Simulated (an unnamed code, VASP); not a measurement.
**One calculation of Ba, two programs**

```
Ba
1.0
    -4.55342    4.55342    3.85953
     4.55342   -4.55342    3.85953
     4.55342    4.55342   -3.85953
Ba
4
Direct
  0.16965 0.66965 0.83930
  0.83035 0.33035 0.16070
  0.66965 0.83035 0.50000
  0.33035 0.16965 0.50000
```

Alike in both runs: task single point; functional PBE; k mesh 4 × 4 × 4; occupations gaussian, width 0.1 eV; no spin polarisation.

|  | VASP | unnamed code |
| --- | --- | --- |
| version | VASP 6.6.1 | unnamed code |
| potentials or method | VASP PAW PBE potentials, release 64 (Ba_sv) | scalar-relativistic, plane waves, PAW |
| plane-wave cutoff (eV) | 520 | 420 |
| valence electrons in the cell | 40 | 40 |

|  | VASP | unnamed code | unnamed code less VASP |
| --- | --- | --- | --- |
| gap on the k mesh at the Fermi level (eV) | none | none | - |
| pressure (GPa) | -0.9 | -0.9 | -0.02 |
| traceless stress, the component that is largest in VASP (GPa) | 0.33 | 0.33 | -0.001 |
| rms of the force components (eV/Å) | 0.033 | 0.033 | +0.0002 |

Atom by atom the forces differ by 0.000 eV/Å (rms over components). A gap of «none» marks a metal or a gap that the smearing closes. The functional is the same, so the differences come from potentials, cutoffs and numerics.

Neither program's run includes spin-orbit coupling.

Run times:

- unnamed code: 4.1 s of wall time on 1 thread (processor not recorded), started by `dft run input.yaml --threads 1 --pin off --max-ram 1331MiB --backend cpu --events-out ev --progress --plain --runs-dir out`.

Each run was timed once on a shared host, so it is rough. A run may also have computed things that aren't shown. The unnamed code was a development build. These times show the scale of the cost.
